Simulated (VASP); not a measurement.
# Zn (Im-3m) in VASP: relaxation of cell and atoms with PBE

Aim: the relaxation of cell and atoms of Zn with PBE.

All numbers are computed with VASP 6.6.1; they aren't measurements. Logs are shortened: lines on timing, memory, paths and dates and some standing lists are left out, and cuts for length are marked.

## (1) The cell of the first run

It takes space group Im-3m (No. 229, cubic). The conventional cell has a = 3.118 Å, b = 3.118 Å, c = 3.118 Å, α = 90.00°, β = 90.00°, γ = 90.00°. Zn (site symmetry m-3m) has 14 Zn at 2.70 to 3.12 Å within 3.6 Å.

This isn't the form of Zn at room conditions, which is hcp.

## (2) Relaxation of cell and atoms, PBE, non-collinear spin, zero start, spin-orbit coupling

The input, INCAR:

```
  ALGO = Normal
  EDIFF = 1E-6
  EDIFFG = -0.005
  ENCUT = 600
  GGA = PE
  GGA_COMPAT = F
  IBRION = 2
  ISIF = 3
  ISMEAR = -1
  LASPH = T
  LCHARG = F
  LORBIT = 11
  LORBMOM = T
  LREAL = F
  LSORBIT = T
  LWAVE = F
  MAGMOM = 0 0 0
  NELM = 150
  NSW = 60
  PREC = Accurate
  SIGMA = 0.05
```

The input, KPOINTS:

```
k-points
0
Gamma
  18 18 18
```

The input, POSCAR:

```
Zn
1.0
   -1.5589149808      1.5589149808      1.5589149808
    1.5589149808     -1.5589149808      1.5589149808
    1.5589149808      1.5589149808     -1.5589149808
Zn
1
Direct
    0.0000000000      0.0000000000      0.0000000000
```

Potentials or basis: VASP PAW PBE potentials, release 64 (Zn).

On the command line:

```sh
> cat potpaw_PBE.64/Zn/POTCAR > POTCAR
> mpirun -np 1 vasp_ncl > vasp.out
```

OUTCAR:

```text
EDIFF = 1E-6
   EDIFFG = -0.005
   ENCUT = 600
   GGA = PE
   IBRION = 2
   ISIF = 3
   ISMEAR = -1
   LASPH = T
   LORBIT = 11
   LREAL = F
   LSORBIT = T
   NELM = 150
   NSW = 60
   PREC = Accurate

 ion  position               nearest neighbor table
   1  0.000  0.000  0.000-

  LATTYP: Found a body centered cubic cell.
 ALAT       =     3.1178299616

  Lattice vectors:

 A1 = (  -1.5589149808,   1.5589149808,   1.5589149808)
 A2 = (   1.5589149808,  -1.5589149808,   1.5589149808)
 A3 = (   1.5589149808,   1.5589149808,  -1.5589149808)

Analysis of symmetry for initial positions (statically):
=====================================================================
 Subroutine PRICEL returns:
 Original cell was already a primitive cell.

 Routine SETGRP: Setting up the symmetry group for a
 body centered cubic supercell.

 Subroutine GETGRP returns: Found 48 space group operations
 (whereof 48 operations were pure point group operations)
 out of a pool of 48 trial point group operations.

The static configuration has the point symmetry O_h .

Analysis of symmetry for dynamics (positions and initial velocities):
=====================================================================
 Subroutine PRICEL returns:
 Original cell was already a primitive cell.

 Routine SETGRP: Setting up the symmetry group for a
 body centered cubic supercell.

 Subroutine GETGRP returns: Found 48 space group operations
 (whereof 48 operations were pure point group operations)
 out of a pool of 48 trial point group operations.

The dynamic configuration has the point symmetry O_h .

Analysis of structural, dynamic, and magnetic symmetry:
=====================================================================
 Subroutine PRICEL returns:
 Original cell was already a primitive cell.

 Routine SETGRP: Setting up the symmetry group for a
 body centered cubic supercell.

 Subroutine GETGRP returns: Found 48 space group operations
 (whereof 48 operations were pure point group operations)
 out of a pool of 48 trial point group operations.

The overall configuration has the point symmetry O_h .

 Subroutine INISYM returns: Found 48 space group operations
 (whereof 48 operations are pure point group operations),
 and found     1 'primitive' translations

----------------------------------------------------------------------------------------

[... 192 lines left out ...]
 cond. band min:       3.1117355099   @ k =   0.2778   0.2778   0.1111
 fundamental gap:      0.0598960339
 Fermi energy:         3.0993777409

 k-point     1 :       0.0000    0.0000    0.0000
  band No.  band energies     occupation
      1      -7.2515      1.00000
      2      -7.2515      1.00000
      3      -4.7770      1.00000
      4      -4.7770      1.00000
      5      -4.7770      1.00000
      6      -4.7770      1.00000
[... 541 lines left out ...]
     19      20.0045      0.00000
     20      20.0045      0.00000

 [... further k-points ...]
[... 5 lines left out ...]
  --------------------------------------------------------------------------------------
  -------------------------------------------------------------------------------------
  Total        0.0045017      0.0045017      0.0045017     -0.0000000      0.0000000     -0.0000000
  in kB        0.4681284      0.4681284      0.4681284     -0.0000000      0.0000000     -0.0000000
  external PRESSURE =       0.4681284 kB  Pullay stress =       0.0000000 kB

 VOLUME and BASIS-vectors are now :
 -----------------------------------------------------------------------------
  energy-cutoff  :      600.00
  volume of cell :       15.41
      direct lattice vectors                 reciprocal lattice vectors
    -1.567548184  1.567548184  1.567548184     0.000000000  0.318969461  0.318969461
     1.567548184 -1.567548184  1.567548184     0.318969461  0.000000000  0.318969461
     1.567548184  1.567548184 -1.567548184     0.318969461  0.318969461  0.000000000

 POSITION                                       TOTAL-FORCE (eV/Angst)
 -----------------------------------------------------------------------------------
     -1.56755      1.56755      1.56755        -0.000000      0.000000     -0.000000
 -----------------------------------------------------------------------------------
    total drift:                               -0.000000      0.000000      0.000000

  FREE ENERGIE OF THE ION-ELECTRON SYSTEM (eV)
  ---------------------------------------------------
  free  energy   TOTEN  =        -1.0276910659 eV

  energy  without entropy=       -1.0253945613  energy(sigma->0) =       -1.02654281

 reached required accuracy - stopping structural energy minimisation

 orbital moment (x)

 # of ion     p       d       tot
 ----------------------------------------
  1         0.000  -0.000  -0.000
 ----------------------------------------
            0.000  -0.000  -0.000

 orbital moment (y)

 # of ion     p       d       tot
 ----------------------------------------
  1        -0.000   0.000   0.000
 ----------------------------------------
           -0.000   0.000   0.000

 orbital moment (z)

 # of ion     p       d       tot
 ----------------------------------------
  1         0.000   0.000   0.000
 ----------------------------------------
            0.000   0.000   0.000

 Spin-Orbit-Coupling matrix elements

 Ion:    1  E_soc:     -0.0085163
 l=   1
     0.0000000    -0.0003872    -0.0003872
    -0.0003872     0.0000000    -0.0003872
    -0.0003872    -0.0003872     0.0000000
 l=   2
     0.0000000    -0.0002137     0.0000000    -0.0002137    -0.0008185
    -0.0002137     0.0000000    -0.0006138    -0.0002137    -0.0002046
     0.0000000    -0.0006138     0.0000000    -0.0006138     0.0000000
    -0.0002137    -0.0002137    -0.0006138     0.0000000    -0.0002046
    -0.0008185    -0.0002046     0.0000000    -0.0002046     0.0000000
 l=   3
     0.0000000     0.0000000     0.0000000     0.0000000     0.0000000     0.0000000     0.0000000
     0.0000000     0.0000000     0.0000000     0.0000000     0.0000000     0.0000000     0.0000000
     0.0000000     0.0000000     0.0000000     0.0000000     0.0000000     0.0000000     0.0000000
     0.0000000     0.0000000     0.0000000     0.0000000     0.0000000     0.0000000     0.0000000
     0.0000000     0.0000000     0.0000000     0.0000000     0.0000000     0.0000000     0.0000000
     0.0000000     0.0000000     0.0000000     0.0000000     0.0000000     0.0000000     0.0000000
     0.0000000     0.0000000     0.0000000     0.0000000     0.0000000     0.0000000     0.0000000

 total charge

# of ion       s       p       d       tot
------------------------------------------
    1        0.604   0.406   9.729  10.738

 magnetization (x)

# of ion       s       p       d       tot
------------------------------------------
    1        0.000   0.000   0.000   0.000

 magnetization (y)

# of ion       s       p       d       tot
------------------------------------------
    1        0.000  -0.000   0.000  -0.000

 magnetization (z)

# of ion       s       p       d       tot
------------------------------------------
    1        0.000   0.000   0.000   0.000
```

Wall time 88 s (1 thread of Intel Xeon 6975P-C (Granite Rapids), shared host); peak memory 0.26 GiB.

What came out:

| Quantity | Value |
| --- | --- |
| Free energy | -1.0277 eV |
| Relaxed volume | 15.41 Å³/atom |
| Relaxed cell | a = 2.715 Å, b = 2.715 Å, c = 2.715 Å, α = 109.47°, β = 109.47°, γ = 109.47° |
| Space group after relaxing (to 0.1 Å) | Im-3m (No. 229) |
| Energy gained by relaxing | 0.9 meV/atom |
| Ionic steps | 2 |
| Pressure after relaxing | 0.0 GPa |
| Net moment | 0.00 μB per cell |
| Valence electrons inside the program's atomic spheres | Zn 10.74 |

The path:
| step | energy change (eV) | largest force (eV/Å) | pressure (GPa) | volume (Å³) |
| --- | --- | --- | --- | --- |
| 1 | 0.0000 | 0.0000 | 1.21 | 15.15 |
| 2 | -0.0009 | 0.0000 | 0.05 | 15.41 |

Final structure:
```
CELL_PARAMETERS angstrom
-1.56755 1.56755 1.56755
1.56755 -1.56755 1.56755
1.56755 1.56755 -1.56755
ATOMIC_POSITIONS crystal
Zn 0.00000 0.00000 0.00000
```

Moments on the atoms (μB; x, y, z):
```
Zn  0.00 0.00 0.00
```
